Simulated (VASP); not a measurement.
# MoSe (Pm-3m) in VASP: single point with PBE+U

Aim: the single point of MoSe with PBE+U.

Program: VASP 6.6.1. These are calculated values, not measurements. Logs are shortened: lines on timing, memory, paths and dates and some standing lists are left out, and cuts for length are marked.

### 1 The cell of the first run

The structure is cubic, space group Pm-3m (No. 221). Conventional cell: a = 3.486 Å, b = 3.486 Å, c = 3.486 Å, α = 90.00°, β = 90.00°, γ = 90.00°. Within 4.0 Å of Mo (site symmetry m-3m) lie 8 Se at 3.02 Å and 6 Mo at 3.49 Å. Se (site symmetry m-3m) has 8 Mo at 3.02 Å and 6 Se at 3.49 Å within 4.0 Å.

### 2 Single point, PBE+U, collinear spin

File INCAR:

```
SYSTEM = MoSe
  PREC = Accurate
  ENCUT = 500
  EDIFF = 1E-6
  ISMEAR = 0
  SIGMA = 0.1
  LREAL = .False.
  LASPH = .True.
  NELM = 300
  ALGO = All
  ISIF = 2
  LWAVE = .False.
  LCHARG = .False.
  ISPIN = 2
  MAGMOM = 2 0
  LORBIT = 11
  LMAXMIX = 4
  LDAU = .True.
  LDAUTYPE = 2
  LDAUL = 2 -1
  LDAUU = 4.38 0
  LDAUJ = 0 0
  LDAUPRINT = 1
  GGA = PE
  NBANDS = 21
  GGA_COMPAT = .False.
  ISEARCH = 1
  KPAR = 4
```

File KPOINTS:

```
Automatic mesh
0
Gamma
  12 12 12
  0 0 0
```

File POSCAR:

```
MoSe
1.0
    3.4855948566      0.0000000000      0.0000000000
    0.0000000000      3.4855948566      0.0000000000
    0.0000000000      0.0000000000      3.4855948566
Mo Se
1 1
Direct
    0.0000000000      0.0000000000      0.0000000000
    0.5000000000      0.5000000000      0.5000000000
```

Potentials or basis: VASP PAW PBE potentials, release 64 (Mo_sv, Se).

Launch:

```bash
$ cat potpaw_PBE.64/Mo_sv/POTCAR potpaw_PBE.64/Se/POTCAR > POTCAR
$ mpirun -np 4 vasp_std > vasp.out
```

OUTCAR:

```text
SYSTEM = MoSe
   PREC = Accurate
   ENCUT = 500
   EDIFF = 1E-6
   ISMEAR = 0
   LREAL = .False.
   LASPH = .True.
   NELM = 300
   ISIF = 2
   ISPIN = 2
   LORBIT = 11
   GGA = PE

 ion  position               nearest neighbor table
   1  0.000  0.000  0.000-   2 3.02   2 3.02   2 3.02   2 3.02   2 3.02   2 3.02   2 3.02   2 3.02

   2  0.500  0.500  0.500-   1 3.02   1 3.02   1 3.02   1 3.02   1 3.02   1 3.02   1 3.02   1 3.02

  LATTYP: Found a simple cubic cell.
 ALAT       =     3.4855948566

  Lattice vectors:

 A1 = (   3.4855948566,   0.0000000000,   0.0000000000)
 A2 = (   0.0000000000,   3.4855948566,   0.0000000000)
 A3 = (   0.0000000000,   0.0000000000,   3.4855948566)

Analysis of symmetry for initial positions (statically):
=====================================================================
 Subroutine PRICEL returns:
 Original cell was already a primitive cell.

 Routine SETGRP: Setting up the symmetry group for a
 simple cubic supercell.

 Subroutine GETGRP returns: Found 48 space group operations
 (whereof 48 operations were pure point group operations)
 out of a pool of 48 trial point group operations.

The static configuration has the point symmetry O_h .

Analysis of symmetry for dynamics (positions and initial velocities):
=====================================================================
 Subroutine PRICEL returns:
 Original cell was already a primitive cell.

 Routine SETGRP: Setting up the symmetry group for a
 simple cubic supercell.

 Subroutine GETGRP returns: Found 48 space group operations
 (whereof 48 operations were pure point group operations)
 out of a pool of 48 trial point group operations.

The dynamic configuration has the point symmetry O_h .

Analysis of structural, dynamic, and magnetic symmetry:
=====================================================================
 Subroutine PRICEL returns:
 Original cell was already a primitive cell.

 Routine SETGRP: Setting up the symmetry group for a
 simple cubic supercell.

 Subroutine GETGRP returns: Found 48 space group operations
 (whereof 48 operations were pure point group operations)
 out of a pool of 48 trial point group operations.

The overall configuration has the point symmetry O_h .

 Subroutine INISYM returns: Found 48 space group operations
 (whereof 48 operations are pure point group operations),
 and found     1 'primitive' translations

----------------------------------------------------------------------------------------

                                     Primitive cell

  volume of cell :      42.3478

  direct lattice vectors                    reciprocal lattice vectors
     3.485594857  0.000000000  0.000000000     0.286895076  0.000000000  0.000000000
     0.000000000  3.485594857  0.000000000     0.000000000  0.286895076  0.000000000
     0.000000000  0.000000000  3.485594857     0.000000000  0.000000000  0.286895076

  length of vectors
     3.485594857  3.485594857  3.485594857     0.286895076  0.286895076  0.286895076

  position of ions in fractional coordinates (direct lattice)
     0.000000000  0.000000000  0.000000000
     0.500000000  0.500000000  0.500000000

  ion indices of the primitive-cell ions
   primitive index   ion index
                 1           1
                 2           2

----------------------------------------------------------------------------------------

 KPOINTS: Automatic mesh

Automatic generation of k-mesh.
 Grid dimensions read from file:
 generate k-points for:   12   12   12

 Generating k-lattice:

  Cartesian coordinates                     Fractional coordinates (reciprocal lattice)
     0.023907923  0.000000000  0.000000000     0.083333333  0.000000000  0.000000000
[... 57 lines left out ...]
   ENCUT  =  500.0 eV  36.75 Ry    6.06 a.u.   6.36  6.36  6.36*2*pi/ulx,y,z
   NELM   =    300;   NELMIN=  2; NELMDL= -5     # of ELM steps
   EDIFF  = 0.1E-05   stopping-criterion for ELM
   LREAL  =      F    real-space projection
[... 7 lines left out ...]
   TEBEG  =    0.0;   TEEND  =   0.0 temperature during run
   PSTRESS=    0.0 pullay stress
   NELECT =      20.0000    total number of electrons
   NUPDOWN=      -1.0000    fix difference up-down
   EMIN   =  10.00;   EMAX   =-10.00  energy-range for DOS
   EFERMI =   0.00;   METHOD = LEGACY
   ISMEAR =     0;   SIGMA  =   0.10  broadening in eV -4-tet -1-fermi 0-gaus
   EFERMI_NEDOS =   21; number of points for ismear=-14 and -15
   IALGO  =     58    algorithm
   IMIX   =      4    mixing-type and parameters
     AMIX     =   0.40;   BMIX     =  1.00
     AMIX_MAG =   1.60;   BMIX_MAG =  1.00
  volume/ion in A,a.u.               =      21.17       142.89
  Fermi-wavevector in a.u.,A,eV,Ry     =   1.274896  2.409203 22.114346  1.625359
  Thomas-Fermi vector in A             =   2.407638
   LORBIT       =     11    0 simple, 1 ext, 2 COOP (PROOUT), +10 PAW based schemes
 LDA+U is selected, type is set to LDAUTYPE =  2
   angular momentum for each species LDAUL =     2   -1
   U (eV)           for each species LDAUU =   4.4  0.0
   J (eV)           for each species LDAUJ =   0.0  0.0
   GGA     = PE    functional components
   LHFCALC =     F    Hartree Fock is set to
   AEXX    =    0.0000 exact exchange contribution
   IVDW    =     0    specifies the selected vdW correction
   LEPSILON=     F    determine dielectric tensor
   LRPA    =     F    only Hartree local field effects (RPA)
 spin polarized calculation
 Gauss-broadening in eV      SIGMA  =   0.10
  energy-cutoff  :      500.00
  volume of cell :       42.35
 maximum number of plane-waves:      1108
 NGX is ok and might be reduce to    28

atom =   1  type =  1  l = 2

 onsite density matrix

spin component  1

  0.7167  0.0000 -0.0000  0.0000 -0.0000
  0.0000  0.7167  0.0000  0.0000 -0.0000
 -0.0000  0.0000  0.8279 -0.0000  0.0000
  0.0000  0.0000 -0.0000  0.7167 -0.0000
 -0.0000 -0.0000  0.0000 -0.0000  0.8279

spin component  2

  0.0500 -0.0000  0.0000 -0.0000  0.0000
 -0.0000  0.0500 -0.0000 -0.0000 -0.0000
  0.0000 -0.0000  0.0119 -0.0000  0.0000
 -0.0000 -0.0000 -0.0000  0.0500 -0.0000
  0.0000 -0.0000  0.0000 -0.0000  0.0119

 occupancies and eigenvectors

  o =  0.0119  v =  0.0000  0.0000  0.0000  0.0000  0.0000 -0.0000  0.0000 -0.0595  0.0000  0.9982      0.0000  0.0000  0.0000  0.0000  0.0000  0.0000  0.0000  0.0000  0.0000  0.0000
  o =  0.0119  v =  0.0000  0.0000  0.0000  0.0000  0.0000  0.0000 -0.0000 -0.9982 -0.0000 -0.0595      0.0000  0.0000  0.0000  0.0000  0.0000  0.0000  0.0000  0.0000  0.0000  0.0000
  o =  0.0500  v =  0.0000  0.0000  0.0000  0.0000  0.0000  0.9999  0.0112  0.0000  0.0092  0.0000      0.0000  0.0000  0.0000  0.0000  0.0000  0.0000  0.0000  0.0000  0.0000  0.0000
  o =  0.0500  v =  0.0000  0.0000  0.0000  0.0000  0.0000  0.0045  0.3639  0.0000 -0.9314  0.0000      0.0000  0.0000  0.0000  0.0000  0.0000  0.0000  0.0000  0.0000  0.0000  0.0000
  o =  0.0500  v =  0.0000  0.0000  0.0000  0.0000  0.0000 -0.0138  0.9314 -0.0000  0.3639 -0.0000      0.0000  0.0000  0.0000  0.0000  0.0000  0.0000  0.0000  0.0000  0.0000  0.0000
  o =  0.7167  v =  0.0000 -0.8414  0.0000 -0.5405  0.0000  0.0000  0.0000  0.0000  0.0000  0.0000      0.0000  0.0000  0.0000  0.0000  0.0000  0.0000  0.0000  0.0000  0.0000  0.0000
  o =  0.7167  v =  1.0000  0.0000  0.0000  0.0000  0.0000  0.0000  0.0000  0.0000  0.0000  0.0000      0.0000  0.0000  0.0000  0.0000  0.0000  0.0000  0.0000  0.0000  0.0000  0.0000
  o =  0.7167  v =  0.0000  0.5405 -0.0000 -0.8414 -0.0000  0.0000  0.0000  0.0000  0.0000  0.0000      0.0000  0.0000  0.0000  0.0000  0.0000  0.0000  0.0000  0.0000  0.0000  0.0000
  o =  0.8279  v =  0.0000 -0.0000  0.0851  0.0000 -0.9964  0.0000  0.0000  0.0000  0.0000  0.0000      0.0000  0.0000  0.0000  0.0000  0.0000  0.0000  0.0000  0.0000  0.0000  0.0000
  o =  0.8279  v =  0.0000  0.0000  0.9964  0.0000  0.0851  0.0000  0.0000  0.0000  0.0000  0.0000      0.0000  0.0000  0.0000  0.0000  0.0000  0.0000  0.0000  0.0000  0.0000  0.0000

 number of electron      20.0000001 magnetization       3.9791154

 Free energy of the ion-electron system (eV)
  ---------------------------------------------------
  ext. energy  EPLUGINS =         0.00000000
  ---------------------------------------------------
  free energy    TOTEN  =        -9.82415084 eV

  energy without entropy =       -9.82183055  energy(sigma->0) =       -9.82299070

 E-fermi :   7.5989     XC(G=0): -10.8176

 val. band max:        7.5838439475   @ k =   0.5000   0.4167   0.0833
 cond. band min:       7.6156003173   @ k =   0.4167   0.4167   0.3333
 fundamental gap:      0.0317563697
 Fermi energy:         7.5988598169

 spin component 1

 k-point     1 :       0.0000    0.0000    0.0000
  band No.  band energies     occupation
      1     -54.3651      1.00000
      2     -28.5627      1.00000
      3     -28.5627      1.00000
      4     -28.5627      1.00000
      5      -7.0366      1.00000
      6       3.1028      1.00000
[... 1145 lines left out ...]
     20      21.5032      0.00000
     21      23.4193      0.00000

 [... further k-points ...]

------------------------ aborting loop because EDIFF is reached ----------------------------------------

  FORCE on cell =-STRESS in cart. coord.  units (eV):
  Direction    XX          YY          ZZ          XY          YZ          ZX
  --------------------------------------------------------------------------------------
  -------------------------------------------------------------------------------------
  Total        0.0649509      0.0649509      0.0649509     -0.0000000      0.0000000      0.0000000
  in kB        2.4573397      2.4573397      2.4573397     -0.0000000      0.0000000      0.0000000
  external PRESSURE =       2.4573397 kB  Pullay stress =       0.0000000 kB

 VOLUME and BASIS-vectors are now :
 -----------------------------------------------------------------------------
  energy-cutoff  :      500.00
  volume of cell :       42.35
      direct lattice vectors                 reciprocal lattice vectors
     3.485594857  0.000000000  0.000000000     0.286895076  0.000000000  0.000000000
     0.000000000  3.485594857  0.000000000     0.000000000  0.286895076  0.000000000
     0.000000000  0.000000000  3.485594857     0.000000000  0.000000000  0.286895076

 POSITION                                       TOTAL-FORCE (eV/Angst)
 -----------------------------------------------------------------------------------
      0.00000      0.00000      0.00000         0.000000      0.000000      0.000000
      1.74280      1.74280      1.74280         0.000000      0.000000      0.000000
 -----------------------------------------------------------------------------------
    total drift:                               -0.000000      0.000000     -0.000000

  FREE ENERGIE OF THE ION-ELECTRON SYSTEM (eV)
  ---------------------------------------------------
  free  energy   TOTEN  =        -9.8241508389 eV

  energy  without entropy=       -9.8218305833  energy(sigma->0) =       -9.82299071

 total charge

# of ion       s       p       d       tot
------------------------------------------
    1        2.168   6.046   3.944  12.157
    2        1.488   2.269   0.038   3.794
--------------------------------------------------
tot          3.655   8.315   3.982  15.952

 magnetization (x)

# of ion       s       p       d       tot
------------------------------------------
    1        0.058   0.042   3.603   3.704
    2        0.025  -0.289   0.023  -0.240
--------------------------------------------------
tot          0.084  -0.247   3.627   3.464
```

It took 37 s on 4 MPI ranks of Intel Xeon 6975P-C (Granite Rapids), shared host; peak memory 0.36 GiB.

What came out:

| Quantity | Value |
| --- | --- |
| Free energy | -9.8242 eV |
| Pressure | 0.2 GPa |
| Band gap on the k mesh | zero (filled and empty bands overlap) |
| Net moment | 3.98 μB per cell |
| Site moments | Mo +3.70; Se -0.24 μB |
| Valence electrons inside the program's atomic spheres | Mo 12.16; Se 3.79 |

Levels at points of the mesh, in eV from the Fermi level:
Spin up:
| k point | band 10 | band 11 | band 12 | band 13 | band 14 | band 15 |
| --- | --- | --- | --- | --- | --- | --- |
| (0.00, 0.00, 0.00) | -1.84 | -1.66 | -1.66 | -1.66 | -0.13 | 7.52 |
| (0.50, 0.00, 0.00) | -1.52 | -1.32 | 1.50 | 1.50 | 3.23 | 5.55 |
| (0.50, 0.50, 0.00) | -2.47 | -2.07 | -1.39 | -0.65 | 1.68 | 7.69 |
| (0.50, 0.50, 0.50) | -1.33 | 1.41 | 1.41 | 1.41 | 1.82 | 1.82 |
Spin down:
```tsv
k point	band 5	band 6	band 7	band 8	band 9	band 10	band 11	band 12
(0.00, 0.00, 0.00)	-14.74	-1.96	-1.96	-1.96	0.34	0.34	1.55	3.63
(0.50, 0.00, 0.00)	-13.87	-6.52	-2.15	-2.15	1.44	3.93	4.45	4.54
(0.50, 0.50, 0.00)	-13.40	-5.02	-5.02	-0.94	-0.25	2.25	2.26	2.26
(0.50, 0.50, 0.50)	-12.69	-5.10	-5.10	-5.10	3.15	3.15	3.15	5.25
```

Eigenvalues of the final occupation matrices:
```csv
site,spin,trace,eigenvalues
site 1 d,1,3.81,0.72 0.72 0.72 0.83 0.83
site 1 d,2,0.17,0.01 0.01 0.05 0.05 0.05
```

The gap in the log of VASP goes by the Fermi energy; the results here count the filled bands.